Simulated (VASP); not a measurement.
A run of VASP 6.6.1:

File INCAR:

```
PREC = Accurate ; ENCUT = 520
EDIFF = 1E-6 ; ISMEAR = 0
SIGMA = 0.1 ; LREAL = F
LASPH = T ; NELM = 120
ALGO = Normal ; ISIF = 2
LWAVE = F ; LCHARG = F
LDIPOL = T ; IDIPOL = 3
DIPOL = 0.5 0.5 0.357 ; GGA = PE
IVDW = 12 ; NBANDS = 16
GGA_COMPAT = F ; NELMDL = -8
```

The input KPOINTS:

```
Automatic mesh
0
Gamma
  15 15 1
```

POSCAR

```
C
1.0
    2.4657005716      0.0000000000      0.0000000000
   -1.2328502858      2.1353593332      0.0000000000
    0.0000000000      0.0000000000     17.5000000000
C
4
Direct
    0.3333333333      0.6666666667      0.2571428571
    0.6666666667      0.3333333333      0.2571428571
    0.3333333333      0.6666666667      0.4577142857
    0.6666666667      0.3333333333      0.4577142857
```

Potentials or basis: VASP PAW PBE potentials, release 64 (C).

Command:

```bash
$ cat potpaw_PBE.64/C/POTCAR > POTCAR
$ mpirun -np 1 vasp_std > vasp.out
```

Hardware: 1 thread of Intel Xeon 8481C, with other jobs on the host.

Question: How long does it take, and how much memory?

Answer: It took 110 s on 1 thread of Intel Xeon 8481C, on a shared host, peak memory 0.21 GiB. Counts: scf iterations 22, k points 27.
